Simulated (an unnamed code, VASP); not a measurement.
**Two plane-wave programs on TiWN**

The input INCAR:

```
  PREC = Accurate
  ENCUT = 600
  EDIFF = 1E-7
  ISMEAR = 0
  SIGMA = 0.1
  LREAL = F
  LASPH = T
  NELM = 200
  ALGO = Normal
  ISIF = 3
  LWAVE = F
  LCHARG = F
  LMAXMIX = 4
  LDAU = T
  LDAUTYPE = 2
  LDAUL = 2 -1 -1
  LDAUU = 2 0 0
  LDAUJ = 0 0 0
  LDAUPRINT = 1
  GGA = PE
  IBRION = 2
  NSW = 100
  EDIFFG = -0.01
  GGA_COMPAT = F
  NELMIN = 4
```

File KPOINTS:

```
Automatic mesh
0
Gamma
  12 12 18
```

File POSCAR:

```
TiWN
1.0
    4.1836945329      0.0000000000      0.0000000000
   -2.0918472665      3.6231857472      0.0000000000
    0.0000000000      0.0000000000      2.7077054285
Ti W N
1 1 1
Direct
    0.6666666667      0.3333333333      0.5000000000
    0.3333333333      0.6666666667      0.5000000000
    0.0000000000      0.0000000000      0.0000000000
```

Input for the unnamed code:

```yaml
crystal:
  lattice:
    - [4.1836945329, 0.0, 0.0]
    - [-2.0918472665, 3.6231857472, 0.0]
    - [0.0, 0.0, 2.7077054285]
  atoms:
    - { symbol: Ti, position: [0.6666666667, 0.3333333333, 0.5] }
    - { symbol: W, position: [0.3333333333, 0.6666666667, 0.5] }
    - { symbol: "N", position: [0.0, 0.0, 0.0] }
basis:
  ecutwfc: 420
kpoints:
  mp_grid: { grid: [12, 12, 18] }
hamiltonian:
  xc: pbe
  hubbard: { sites: [{ species: Ti, l: d, u_eff: 2.0 }], double_counting: fll }
scf:
  occupations: { method: gaussian, width: 0.1 }
output:
  forces: true
  eigenvalues: true
  stress: true
relax:
  adjacent_minimum: "off"
  f_tol: 0.01
  max_steps: 80
  cell: { stress_tol: 0.05 }
```

Alike in both runs: task relaxation of cell and atoms; functional PBE; k mesh 12 × 12 × 18; occupations gaussian, width 0.1 eV; no spin polarisation; Hubbard terms Ti d U = 2.0 eV.

|  | VASP | unnamed code |
| --- | --- | --- |
| version | VASP 6.6.1 | unnamed code |
| potentials or method | VASP PAW PBE potentials, release 64 (Ti_sv, W_sv, N), cutoff 600 eV | scalar-relativistic, plane waves, PAW |
| valence electrons in the cell | 31 | 31 |

|  | VASP | unnamed code | unnamed code less VASP |
| --- | --- | --- | --- |
| gap on the k mesh at the Fermi level, each at its own relaxed structure (eV) | none | none | - |
| relaxed volume (Å³/atom) | 14.06 | 13.87 | -0.186 |
| relaxed cell length with the largest relative difference (Å) | 4.266 | 4.228 | -0.0385 |

The programs project onto different local orbitals, so the same U acts differently, and such runs can settle in different states. A gap of «none» marks a metal or a gap that the smearing closes. The unnamed code's warnings: filled band counts differ across k points.

Spin-orbit coupling is off throughout.

Time and hardware:

|  | unnamed code | VASP |
| --- | --- | --- |
| wall time | 93 s | not given |
| run on | 1 thread | 1 core |
| processor | Intel Xeon Platinum 8488C (Sapphire Rapids) | Intel Xeon 6975P-C |
| launch command | `dft run input.yaml --threads 1 --pin off --max-ram 2560MiB --backend cpu --events-out ev --progress --plain --runs-dir out` | `mpirun -np 1 vasp_std > vasp.out` |

Each run was timed once on a host shared with other jobs, which can slow it. The unnamed code's time covers its whole relaxation, of 6 steps. The unnamed code was a development build.
